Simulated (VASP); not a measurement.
# Be (P6/mmm) in VASP: notebook

Runs on Be. Level: PBE. Tasks: relaxation of cell and atoms.

All numbers are computed with VASP 6.6.1; they aren't measurements. Logs are shortened: lines on timing, memory, paths and dates and some standing lists are left out, and cuts for length are marked.

**1. The cell of the first run**

Symmetry: P6/mmm, No. 191, hexagonal system. The conventional cell has a = 3.437 Å, b = 3.437 Å, c = 2.131 Å, α = 90.00°, β = 90.00°, γ = 120.00°. Within 2.8 Å of Be (site symmetry 6/mmm) lie 14 Be at 2.13 to 2.25 Å. Within 2.6 Å of Be (site symmetry -6m2) lie 11 Be at 1.98 to 2.25 Å.

This isn't the form of Be at room conditions, which is hcp.

**2. Relaxation of cell and atoms, PBE, target pressure 11 GPa, at which the enthalpy is minimised**

Contents of INCAR:

```
PREC = Accurate ; ENCUT = 600
EDIFF = 1E-7 ; ISMEAR = -1
SIGMA = 0.08 ; LREAL = False
LASPH = True ; NELM = 80
ALGO = Normal ; ISIF = 3
LWAVE = False ; LCHARG = False
GGA = PE ; IBRION = 2
NSW = 60 ; EDIFFG = -0.005
PSTRESS = 110.0
```

Contents of KPOINTS:

```
Automatic mesh
0
Gamma
  11 11 15
```

Contents of POSCAR:

```
Be
1.0
    3.4371129307      0.0000000000      0.0000000000
   -1.7185564653      2.9766271136      0.0000000000
    0.0000000000      0.0000000000      2.1310100170
Be
3
Direct
    0.0000000000      0.0000000000      0.0000000000
    0.3333333333      0.6666666667      0.5000000000
    0.6666666667      0.3333333333      0.5000000000
```

Potentials or basis: VASP PAW PBE potentials, release 64 (Be).

Started as:

```sh
$ cat potpaw_PBE.64/Be/POTCAR > POTCAR
$ mpirun -np 1 vasp_std > vasp.out
```

OUTCAR:

```text
PREC = Accurate
   ENCUT = 600
   EDIFF = 1E-7
   ISMEAR = -1
   LREAL = False
   LASPH = True
   NELM = 80
   ISIF = 3
   GGA = PE
   IBRION = 2
   NSW = 60
   EDIFFG = -0.005
   PSTRESS = 110.0

 ion  position               nearest neighbor table
   1  0.000  0.000  0.000-   2 2.25   3 2.25   2 2.25   3 2.25   2 2.25   2 2.25   3 2.25   3 2.25
                             3 2.25   3 2.25   2 2.25   2 2.25
   2  0.333  0.667  0.500-   3 1.98   3 1.98   3 1.98   1 2.25   1 2.25   1 2.25   1 2.25   1 2.25
                             1 2.25
   3  0.667  0.333  0.500-   2 1.98   2 1.98   2 1.98   1 2.25   1 2.25   1 2.25   1 2.25   1 2.25
                             1 2.25

  LATTYP: Found a hexagonal cell.
 ALAT       =     3.4371129307
 C/A-ratio  =     0.6200000000

  Lattice vectors:

 A1 = (   3.4371129307,   0.0000000000,   0.0000000000)
 A2 = (  -1.7185564653,   2.9766271136,   0.0000000000)
 A3 = (   0.0000000000,   0.0000000000,   2.1310100170)

Analysis of symmetry for initial positions (statically):
=====================================================================
 Subroutine PRICEL returns:
 Original cell was already a primitive cell.

 Routine SETGRP: Setting up the symmetry group for a
 hexagonal supercell.

 Subroutine GETGRP returns: Found 24 space group operations
 (whereof 24 operations were pure point group operations)
 out of a pool of 24 trial point group operations.

The static configuration has the point symmetry D_6h.

Analysis of symmetry for dynamics (positions and initial velocities):
=====================================================================
 Subroutine PRICEL returns:
 Original cell was already a primitive cell.

 Routine SETGRP: Setting up the symmetry group for a
 hexagonal supercell.

 Subroutine GETGRP returns: Found 24 space group operations
 (whereof 24 operations were pure point group operations)
 out of a pool of 24 trial point group operations.

The dynamic configuration has the point symmetry D_6h.

 Subroutine INISYM returns: Found 24 space group operations
 (whereof 24 operations are pure point group operations),
 and found     1 'primitive' translations

----------------------------------------------------------------------------------------

                                     Primitive cell

  volume of cell :      21.8024
[... 100 lines left out ...]
   TEBEG  =    0.0;   TEEND  =   0.0 temperature during run
   PSTRESS=  110.0 pullay stress
   NELECT =       6.0000    total number of electrons
   NUPDOWN=      -1.0000    fix difference up-down
   EMIN   =  10.00;   EMAX   =-10.00  energy-range for DOS
   EFERMI =   0.00;   METHOD = LEGACY
   ISMEAR =    -1;   SIGMA  =   0.08  broadening in eV -4-tet -1-fermi 0-gaus
   EFERMI_NEDOS =   21; number of points for ismear=-14 and -15
   IALGO  =     38    algorithm
   IMIX   =      4    mixing-type and parameters
     AMIX     =   0.40;   BMIX     =  1.00
     AMIX_MAG =   1.60;   BMIX_MAG =  1.00
  volume/ion in A,a.u.               =       7.27        49.04
  Fermi-wavevector in a.u.,A,eV,Ry     =   1.064855  2.012285 15.427880  1.133917
  Thomas-Fermi vector in A             =   2.200388
   LORBIT       =      0    0 simple, 1 ext, 2 COOP (PROOUT), +10 PAW based schemes
   GGA     = PE    functional components
   LHFCALC =     F    Hartree Fock is set to
   AEXX    =    0.0000 exact exchange contribution
   IVDW    =     0    specifies the selected vdW correction
   LEPSILON=     F    determine dielectric tensor
   LRPA    =     F    only Hartree local field effects (RPA)
 conjugate gradient relaxation of ions
 non-spin polarized calculation
  energy-cutoff  :      600.00
  volume of cell :       21.80
 maximum number of plane-waves:       743
 NGX is ok and might be reduce to    28

--------------------------------------- Ionic step        1  -------------------------------------------

 number of electron       6.0000000 magnetization

 Free energy of the ion-electron system (eV)
  ---------------------------------------------------
  ext. energy  EPLUGINS =         0.00000000
  ---------------------------------------------------
  free energy    TOTEN  =       -10.63345732 eV

  energy without entropy =      -10.62237495  energy(sigma->0) =      -10.62791613

------------------------ aborting loop because EDIFF is reached ----------------------------------------

  FORCE on cell =-STRESS in cart. coord.  units (eV):
  Direction    XX          YY          ZZ          XY          YZ          ZX
  --------------------------------------------------------------------------------------
  -------------------------------------------------------------------------------------
  Total        2.3637496      2.3637496      1.3190863      0.0000000      0.0000000      0.0000000
  in kB      173.7034033    173.7034033     96.9348786      0.0000000      0.0000000      0.0000000
  external PRESSURE =      38.1138951 kB  Pullay stress =     110.0000000 kB
[... 182 lines left out ...]
--------------------------------------- Ionic step        6  -------------------------------------------

 number of electron       6.0000000 magnetization

 Free energy of the ion-electron system (eV)
  ---------------------------------------------------
  ext. energy  EPLUGINS =         0.00000000
  ---------------------------------------------------
  free energy    TOTEN  =       -10.67736059 eV

  energy without entropy =      -10.66637763  energy(sigma->0) =      -10.67186911

 E-fermi :   8.2780     XC(G=0): -10.8171

 val. band max:        8.2655796982   @ k =   0.0909  -0.0000   0.0667
 cond. band min:       8.3310872719   @ k =   0.0000   0.0000   0.2000
 fundamental gap:      0.0655075737
 Fermi energy:         8.2780367643

 k-point     1 :       0.0000    0.0000    0.0000
  band No.  band energies     occupation
      1      -4.1462      2.00000
      2       6.8137      2.00000
      3       6.8137      2.00000
      4       7.0399      2.00000
      5       7.0399      2.00000
      6      14.1755      0.00000
      7      14.4527      0.00000
[... 221 lines left out ...]
 k-point    24 :       0.1818    0.0909    0.0667
  band No.  band energies     occupation
      1      -3.3505      2.00000
      2       3.0226      2.00000
      3       3.7411      2.00000
      4       9.6409      0.00000
      5      11.1186      0.00000
      6      16.2503      0.00000
      7      16.8849      0.00000

 [... further k-points ...]

------------------------ aborting loop because EDIFF is reached ----------------------------------------

  FORCE on cell =-STRESS in cart. coord.  units (eV):
  Direction    XX          YY          ZZ          XY          YZ          ZX
  --------------------------------------------------------------------------------------
  -------------------------------------------------------------------------------------
  Total        1.5155168      1.5155168      1.5284878      0.0000000      0.0000000      0.0000000
  in kB      108.9878765    108.9878765    109.9206788      0.0000000      0.0000000      0.0000000
  external PRESSURE =      -0.7011894 kB  Pullay stress =     110.0000000 kB
[... 22 lines left out ...]
  energy  without entropy=      -10.6663776280  energy(sigma->0) =      -10.67186911

  enthalpy is  TOTEN    =        -9.1477698259 eV   P V=        1.5295907659

 reached required accuracy - stopping structural energy minimisation
```

OSZICAR:

```text
N       E                     dE             d eps       ncg     rms          rms(c)
DAV:   1     0.380703396159E+01    0.38070E+01   -0.33037E+03  1792   0.827E+02
DAV:   2    -0.106021081461E+02   -0.14409E+02   -0.13924E+02  2744   0.116E+02
DAV:   3    -0.107515326761E+02   -0.14942E+00   -0.14312E+00  2317   0.101E+01
[... 37 lines left out ...]
DAV:   5    -0.106779128561E+02   -0.10704E-07   -0.43845E-09  1106   0.713E-04
   5 F= -.91477664E+01 E0= -.91422674E+01  d E =-.573812E-04
       N       E                     dE             d eps       ncg     rms          rms(c)
DAV:   1    -0.106773606401E+02    0.55221E-03   -0.29802E-05  2499   0.472E-02    0.305E-03
DAV:   2    -0.106773605918E+02    0.48386E-07   -0.25043E-07  2506   0.428E-03
   6 F= -.91477698E+01 E0= -.91422783E+01  d E =-.607596E-04
```

CONTCAR:

```text
Be
   1.00000000000000
     3.4818275295298093    0.0000000000040267   -0.0000000000000000
    -1.7409137647107669    3.0153510920951487   -0.0000000000000000
    -0.0000000000000000    0.0000000000000000    2.1220128482936103
  Be
     3
Direct
     1.0000000000000000    0.0000000000000000    0.0000000000000000
     0.3333333332999970    0.6666666667000030    0.5000000000000000
     0.6666666667000030    0.3333333332999970    0.5000000000000000

  0.00000000E+00  0.00000000E+00  0.00000000E+00
  0.00000000E+00  0.00000000E+00  0.00000000E+00
  0.00000000E+00  0.00000000E+00  0.00000000E+00
```

Run time: 66 s. Hardware: 1 thread of Oxide Virtual Turin-like, shared host; peak memory 0.11 GiB.

What came out:

| Item | Value |
| --- | --- |
| Free energy | -10.6774 eV |
| Relaxed volume | 7.43 Å³/atom |
| Relaxed cell | a = 3.482 Å, b = 3.482 Å, c = 2.122 Å, α = 90.00°, β = 90.00°, γ = 120.00° |
| Space group after relaxing (to 0.1 Å) | P6/mmm (No. 191) |
| Energy change on relaxing (the run minimises the enthalpy) | -14.6 meV/atom |
| Ionic steps | 6 |
| Pressure after relaxing | 10.9 GPa |
| Band gap on the k mesh | zero (bands 3 and 4 overlap by 5.05 eV) |

Stress tensor (GPa, compression positive):
```
10.90  0.00  0.00
 0.00 10.90  0.00
 0.00  0.00 10.99
```

Step by step:
```csv
step,energy change (eV),largest force (eV/Å),pressure (GPa),volume (Å³)
1,0.0000,0.0000,14.81,21.80
2,-0.0487,0.0000,10.47,22.35
3,-0.0458,0.0000,10.79,22.31
4,-0.0465,0.0000,10.72,22.32
5,-0.0445,0.0000,10.89,22.29
6,-0.0439,0.0000,10.93,22.28
```

Final structure:
```
CELL_PARAMETERS angstrom
3.48183 0.00000 0.00000
-1.74091 3.01535 0.00000
0.00000 0.00000 2.12201
ATOMIC_POSITIONS crystal
Be 0.00000 0.00000 0.00000
Be 0.33333 0.66667 0.50000
Be 0.66667 0.33333 0.50000
```

Caveat: the cell is relaxed towards a set pressure, so the run minimises the enthalpy, not the energy.

**3. Relaxation of cell and atoms, PBE, target pressure 11 GPa, at which the enthalpy is minimised**

This run uses another cell than the first one, of 7.41 Å³/atom.

Contents of INCAR:

```
ALGO     = Normal         # electronic algorithm
EDIFF    = 1E-6           # SCF threshold, eV
EDIFFG   = -0.005         # ionic threshold
ENCUT    = 600            # plane-wave cutoff, eV
GGA      = PE             # functional
IBRION   = 2              # ionic algorithm
ISIF     = 3              # what is computed and relaxed
ISMEAR   = -1             # smearing method
LASPH    = True           # aspherical terms in the spheres
LCHARG   = False          # write CHGCAR
LREAL    = False          # projectors in reciprocal space
LWAVE    = False          # write WAVECAR
NELM     = 60             # most SCF steps
NSW      = 32             # ionic steps
PREC     = Accurate       # precision mode
PSTRESS  = 110.0        
SIGMA    = 0.08           # smearing width, eV
```

Contents of KPOINTS:

```
k-points
0
Gamma
  11 11 15
```

Contents of POSCAR:

```
Be
1.0
    3.4795946607      0.0000000000      0.0000000000
   -1.7397973303      3.0134173710      0.0000000000
    0.0000000000      0.0000000000      2.1211303489
Be
3
Direct
    0.0000000000      0.0000000000      0.0000000000
    0.3333333333      0.6666666667      0.5000000000
    0.6666666667      0.3333333333      0.5000000000
```

Potentials or basis: VASP PAW PBE potentials, release 64 (Be).

Started as:

```sh
$ cat potpaw_PBE.64/Be/POTCAR > POTCAR
$ mpirun -np 1 vasp_std > vasp.out
```

Wall time 29 s (1 thread of Oxide Virtual Turin-like, shared host); peak memory 0.11 GiB.

The run converged. Its results:

```
Free energy                                                : -10.6767 eV
Relaxed volume                                             : 7.42 Å³/atom
Relaxed cell                                               : a = 3.481 Å, b = 3.481 Å, c = 2.122 Å, α = 90.00°, β = 90.00°, γ = 120.00°
Space group after relaxing (to 0.1 Å)                      : P6/mmm (No. 191)
Energy change on relaxing (the run minimises the enthalpy) : -0.7 meV/atom
Ionic steps                                                : 2
Pressure after relaxing                                    : 11.0 GPa
Band gap on the k mesh                                     : zero (bands 3 and 4 overlap by 5.05 eV)
```

The path:
```
step  energy change (eV)  largest force (eV/Å)  pressure (GPa)  volume (Å³)
   1              0.0000                0.0000           11.19        22.24
   2             -0.0020                0.0000           11.00        22.27
```

Final structure:
```xyz
3
Lattice="3.4812 0.0000 0.0000 -1.7406 3.0148 0.0000 0.0000 0.0000 2.1218" Properties=species:S:1:pos:R:3 pbc="T T T"
Be   -1.7406    3.0148    0.0000
Be    0.0000    2.0099    1.0609
Be    1.7406    1.0049    1.0609
```

Levels at points of the mesh, in eV from the Fermi level:
| k point | band 1 | band 2 | band 3 | band 4 | band 5 | band 6 | band 7 |
| --- | --- | --- | --- | --- | --- | --- | --- |
| (0.00, 0.00, 0.00) | -12.43 | -1.46 | -1.46 | -1.24 | -1.24 | 5.90 | 6.18 |

Caveat: the cell is relaxed towards a set pressure, so the run minimises the enthalpy, not the energy.

The gap in the log of VASP goes by the Fermi energy; the results here count the filled bands.